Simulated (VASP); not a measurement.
# TiO (Cmcm) in VASP: single point with r2SCAN+U

Aim: the single point of TiO with r2SCAN+U.

All numbers are computed with VASP 6.6.1; they aren't measurements. Logs are shortened: lines on timing, memory, paths and dates and some standing lists are left out, and cuts for length are marked.

## 1. The cell of the first run

It takes space group Cmcm (No. 63, orthorhombic). The conventional cell has a = 2.720 Å, b = 4.960 Å, c = 5.571 Å, α = 90.00°, β = 90.00°, γ = 90.00°. Within 2.9 Å of Ti (site symmetry m2m) lie 6 O at 2.11 to 2.16 Å and 6 Ti at 2.72 to 2.83 Å. O (site symmetry 2/m) has 6 Ti at 2.11 to 2.16 Å and 8 O at 2.72 to 2.83 Å within 2.9 Å.

## 2. Single point, r2SCAN+U (strain -0.0500 x Voigt [1, 0, 0, 0, 0, 0])

POSCAR reads:

```
TiO
1.0
    2.7202516116      0.0000000000      0.0000000000
   -1.3601258058      2.4797968425      0.0000000000
    0.0000000000      0.0000000000      5.5705398661
Ti O
2 2
Direct
    0.3333333333      0.6666666667      0.2500000000
    0.6666666667      0.3333333333      0.7500000000
    0.0000000000      0.0000000000      0.0000000000
    0.0000000000      0.0000000000      0.5000000000
```

INCAR.step1 reads:

```
ALGO = Normal ; EDIFF = 1E-4
ENCUT = 520 ; GGA = PE
ISMEAR = 0 ; LASPH = T
LCHARG = F ; LDAU = T
LDAUJ = 0 0 ; LDAUL = 2 -1
LDAUTYPE = 2 ; LDAUU = 4 0
LMAXMIX = 4 ; LREAL = F
LWAVE = T ; NBANDS = 26
NELM = 150 ; PREC = Accurate
SIGMA = 0.03
```

INCAR.step2 reads:

```
ALGO = Normal ; EDIFF = 1E-7
ENCUT = 520 ; ISIF = 2
ISMEAR = 0 ; ISTART = 1
LASPH = T ; LCHARG = F
LDAU = T ; LDAUJ = 0 0
LDAUL = 2 -1 ; LDAUPRINT = 1
LDAUTYPE = 2 ; LDAUU = 4 0
LMAXMIX = 4 ; LMIXTAU = T
LREAL = F ; LWAVE = F
METAGGA = R2SCAN ; NBANDS = 26
NELM = 150 ; PREC = Accurate
SIGMA = 0.03
```

KPOINTS reads:

```
k-points
0
Gamma
  12 12 6
```

Potentials or basis: VASP PAW PBE potentials, release 64 (Ti_sv, O).

Launch:

```
$ cat potpaw_PBE.64/Ti_sv/POTCAR potpaw_PBE.64/O/POTCAR > POTCAR
$ cp INCAR.step1 INCAR
$ mpirun -np 1 vasp_std > vasp.out
$ cp INCAR.step2 INCAR
$ mpirun -np 1 vasp_std > vasp.out
```

OUTCAR:

```text
EDIFF = 1E-7
   ENCUT = 520
   ISIF = 2
   ISMEAR = 0
   ISTART = 1
   LASPH = T
   LREAL = F
   METAGGA = R2SCAN
   NELM = 150
   PREC = Accurate

 ion  position               nearest neighbor table
   1  0.333  0.667  0.250-   3 2.11   4 2.11   3 2.11   4 2.11   3 2.16   4 2.16
   2  0.667  0.333  0.750-   3 2.11   4 2.11   3 2.11   4 2.11   3 2.16   4 2.16
   3  0.000  0.000  0.000-   1 2.11   2 2.11   2 2.11   1 2.11   2 2.16   1 2.16
   4  0.000  0.000  0.500-   1 2.11   2 2.11   2 2.11   1 2.11   2 2.16   1 2.16

  LATTYP: Found a base centered orthorhombic cell.
 ALAT       =     2.7202516116
 B/A-ratio  =     1.8232113764
 C/A-ratio  =     2.0478031673

  Lattice vectors:

 A1 = (   1.3601258058,  -2.4797968425,   0.0000000000)
 A2 = (   1.3601258058,   2.4797968425,   0.0000000000)
 A3 = (   0.0000000000,   0.0000000000,   5.5705398661)

Analysis of symmetry for initial positions (statically):
=====================================================================
 Subroutine PRICEL returns:
 Original cell was already a primitive cell.

 Routine SETGRP: Setting up the symmetry group for a
 base centered orthorhombic supercell.

 Subroutine GETGRP returns: Found  8 space group operations
 (whereof  4 operations were pure point group operations)
 out of a pool of  8 trial point group operations.

The static configuration has the point symmetry C_2h.
 The point group associated with its full space group is D_2h.

Analysis of symmetry for dynamics (positions and initial velocities):
=====================================================================
 Subroutine PRICEL returns:
 Original cell was already a primitive cell.

 Routine SETGRP: Setting up the symmetry group for a
 base centered orthorhombic supercell.

 Subroutine GETGRP returns: Found  8 space group operations
 (whereof  4 operations were pure point group operations)
 out of a pool of  8 trial point group operations.

[... 186 lines left out ...]
  0.2409  0.0000  0.0000  0.0000  0.0000
  0.0000  0.0853 -0.0000  0.0000  0.0000
  0.0000 -0.0000  0.3189  0.0000 -0.0196
  0.0000  0.0000  0.0000  0.0907  0.0000
  0.0000  0.0000 -0.0196  0.0000  0.2387

spin component  2

  0.2409  0.0000  0.0000  0.0000  0.0000
  0.0000  0.0853 -0.0000  0.0000  0.0000
  0.0000 -0.0000  0.3189  0.0000 -0.0196
  0.0000  0.0000  0.0000  0.0907  0.0000
  0.0000  0.0000 -0.0196  0.0000  0.2387

 occupancies and eigenvectors

  o =  0.0853  v =  0.0000 -1.0000 -0.0000  0.0000 -0.0000  0.0000  0.0000  0.0000  0.0000  0.0000      0.0000  0.0000  0.0000  0.0000  0.0000  0.0000  0.0000  0.0000  0.0000  0.0000
  o =  0.0853  v =  0.0000  0.0000  0.0000  0.0000  0.0000  0.0000 -1.0000 -0.0000  0.0000 -0.0000      0.0000  0.0000  0.0000  0.0000  0.0000  0.0000  0.0000  0.0000  0.0000  0.0000
  o =  0.0907  v = -0.0000  0.0000 -0.0000  1.0000 -0.0000  0.0000  0.0000  0.0000  0.0000  0.0000      0.0000  0.0000  0.0000  0.0000  0.0000  0.0000  0.0000  0.0000  0.0000  0.0000
  o =  0.0907  v =  0.0000  0.0000  0.0000  0.0000  0.0000 -0.0000  0.0000 -0.0000  1.0000 -0.0000      0.0000  0.0000  0.0000  0.0000  0.0000  0.0000  0.0000  0.0000  0.0000  0.0000
  o =  0.2342  v =  0.0000  0.0000  0.0000  0.0000  0.0000 -0.0000  0.0000  0.2249  0.0000  0.9744      0.0000  0.0000  0.0000  0.0000  0.0000  0.0000  0.0000  0.0000  0.0000  0.0000
  o =  0.2342  v = -0.0000  0.0000  0.2249  0.0000  0.9744  0.0000  0.0000  0.0000  0.0000  0.0000      0.0000  0.0000  0.0000  0.0000  0.0000  0.0000  0.0000  0.0000  0.0000  0.0000
  o =  0.2409  v =  0.0000  0.0000  0.0000  0.0000  0.0000 -1.0000 -0.0000 -0.0000 -0.0000 -0.0000      0.0000  0.0000  0.0000  0.0000  0.0000  0.0000  0.0000  0.0000  0.0000  0.0000
  o =  0.2409  v = -1.0000 -0.0000 -0.0000 -0.0000 -0.0000  0.0000  0.0000  0.0000  0.0000  0.0000      0.0000  0.0000  0.0000  0.0000  0.0000  0.0000  0.0000  0.0000  0.0000  0.0000
  o =  0.3235  v =  0.0000  0.0000 -0.9744 -0.0000  0.2249  0.0000  0.0000  0.0000  0.0000  0.0000      0.0000  0.0000  0.0000  0.0000  0.0000  0.0000  0.0000  0.0000  0.0000  0.0000
  o =  0.3235  v =  0.0000  0.0000  0.0000  0.0000  0.0000  0.0000  0.0000 -0.9744 -0.0000  0.2249      0.0000  0.0000  0.0000  0.0000  0.0000  0.0000  0.0000  0.0000  0.0000  0.0000

 number of electron      35.9999993 magnetization

 Free energy of the ion-electron system (eV)
  ---------------------------------------------------
  ext. energy  EPLUGINS =         0.00000000
  ---------------------------------------------------
  free energy    TOTEN  =       -42.46274652 eV

  energy without entropy =      -42.46261081  energy(sigma->0) =      -42.46267866

 E-fermi :  12.2913     XC(G=0): -13.8730

 val. band max:       12.2612404106   @ k =   0.3333   0.1667   0.0000
 cond. band min:      12.2969411369   @ k =   0.4167   0.1667   0.0000
 fundamental gap:      0.0357007263
 Fermi energy:        12.2913497903

 k-point     1 :       0.0000    0.0000    0.0000
  band No.  band energies     occupation
      1     -48.6408      2.00000
      2     -48.5950      2.00000
      3     -24.2923      2.00000
      4     -23.7727      2.00000
      5     -23.4710      2.00000
      6     -23.4579      2.00000
[... 685 lines left out ...]
     25      16.5883      0.00000
     26      17.1224      0.00000

 [... further k-points ...]

------------------------ aborting loop because EDIFF is reached ----------------------------------------

  FORCE on cell =-STRESS in cart. coord.  units (eV):
  Direction    XX          YY          ZZ          XY          YZ          ZX
  --------------------------------------------------------------------------------------
  -------------------------------------------------------------------------------------
  Total        7.8298417      2.6702841      3.7916198      0.0000000     -0.0000000      0.0000000
  in kB      333.8420965    113.8532910    161.6638421      0.0000000     -0.0000000      0.0000000
  external PRESSURE =     203.1197432 kB  Pullay stress =       0.0000000 kB

 VOLUME and BASIS-vectors are now :
 -----------------------------------------------------------------------------
  energy-cutoff  :      520.00
  volume of cell :       37.58
      direct lattice vectors                 reciprocal lattice vectors
     2.720251612  0.000000000  0.000000000     0.367613053  0.201629420  0.000000000
    -1.360125806  2.479796842  0.000000000     0.000000000  0.403258841  0.000000000
     0.000000000  0.000000000  5.570539866     0.000000000  0.000000000  0.179515814

 POSITION                                       TOTAL-FORCE (eV/Angst)
 -----------------------------------------------------------------------------------
     -0.00000      1.65320      1.39263        -0.000000     -0.090086     -0.000000
      1.36013      0.82660      4.17790        -0.000000      0.090086      0.000000
      0.00000      0.00000      0.00000         0.000000      0.000000      0.000000
      0.00000      0.00000      2.78527        -0.000000      0.000000      0.000000
 -----------------------------------------------------------------------------------
    total drift:                               -0.000000      0.000000     -0.000000

  FREE ENERGIE OF THE ION-ELECTRON SYSTEM (eV)
  ---------------------------------------------------
  free  energy   TOTEN  =       -42.4627465177 eV

  energy  without entropy=      -42.4626108088  energy(sigma->0) =      -42.46267866
```

OSZICAR.step1:

```text
N       E                     dE             d eps       ncg     rms          rms(c)
DAV:   1     0.453896208100E+03    0.45390E+03   -0.18241E+04  8976   0.177E+03
DAV:   2     0.222836883592E+02   -0.43161E+03   -0.41462E+03  9240   0.503E+02
DAV:   3    -0.315462070620E+02   -0.53830E+02   -0.52821E+02 12456   0.166E+02
DAV:   4    -0.357679127504E+02   -0.42217E+01   -0.41919E+01 12924   0.392E+01
DAV:   5    -0.358848463848E+02   -0.11693E+00   -0.11690E+00 11730   0.591E+00    0.216E+01
DAV:   6    -0.289023100300E+02    0.69825E+01   -0.35283E+01 12290   0.592E+01    0.643E+00
DAV:   7    -0.289567498762E+02   -0.54440E-01   -0.28776E+00 10534   0.141E+01    0.525E+00
DAV:   8    -0.291054340233E+02   -0.14868E+00   -0.15516E+00 10706   0.774E+00    0.337E+00
DAV:   9    -0.289972481702E+02    0.10819E+00   -0.50011E-01 10908   0.457E+00    0.754E-01
DAV:  10    -0.290065355464E+02   -0.92874E-02   -0.33024E-02 12578   0.179E+00    0.360E-01
DAV:  11    -0.290069281422E+02   -0.39260E-03   -0.17624E-03 11630   0.334E-01    0.192E-01
DAV:  12    -0.290070236428E+02   -0.95501E-04   -0.23005E-03 10800   0.354E-01    0.365E-02
DAV:  13    -0.290070039538E+02    0.19689E-04   -0.12191E-04  5014   0.107E-01
   1 F= -.29007004E+02 E0= -.29006861E+02  d E =-.286278E-03
```

Wall time 6.2 min (1 thread of Intel Xeon 6975P-C (Granite Rapids), shared host); peak memory 0.26 GiB.

Results:

```
Free energy            : -42.4627 eV
Pressure               : 20.3 GPa
Largest force          : 0.090 eV/Å
Band gap on the k mesh : zero (bands 18 and 19 overlap by 0.16 eV)
```

Forces in eV/Å, atoms in the order of the input:
```
Ti   0.000 -0.090  0.000
Ti   0.000  0.090  0.000
O    0.000  0.000  0.000
O    0.000  0.000  0.000
```

Stress tensor (GPa, compression positive):
```
33.38  0.00  0.00
 0.00 11.39  0.00
 0.00  0.00 16.17
```

Eigenvalues of the final occupation matrices:
| site | spin | trace | eigenvalues |
| --- | --- | --- | --- |
| site 1 d | 1 | 0.97 | 0.09 0.09 0.23 0.24 0.32 |
| site 1 d | 2 | 0.97 | 0.09 0.09 0.23 0.24 0.32 |
| site 2 d | 1 | 0.97 | 0.09 0.09 0.23 0.24 0.32 |
| site 2 d | 2 | 0.97 | 0.09 0.09 0.23 0.24 0.32 |

Caveat: the cell differs from its parent crystal (strain -0.0500 x Voigt [1, 0, 0, 0, 0, 0]); the stress differs along the axes, from 11 to 33 GPa; the PAW data sets were made with another functional, which shifts forces and pressure a little; U without spin polarisation on a metal has little footing.

The gap in the log of VASP goes by the Fermi energy; the results here count the filled bands.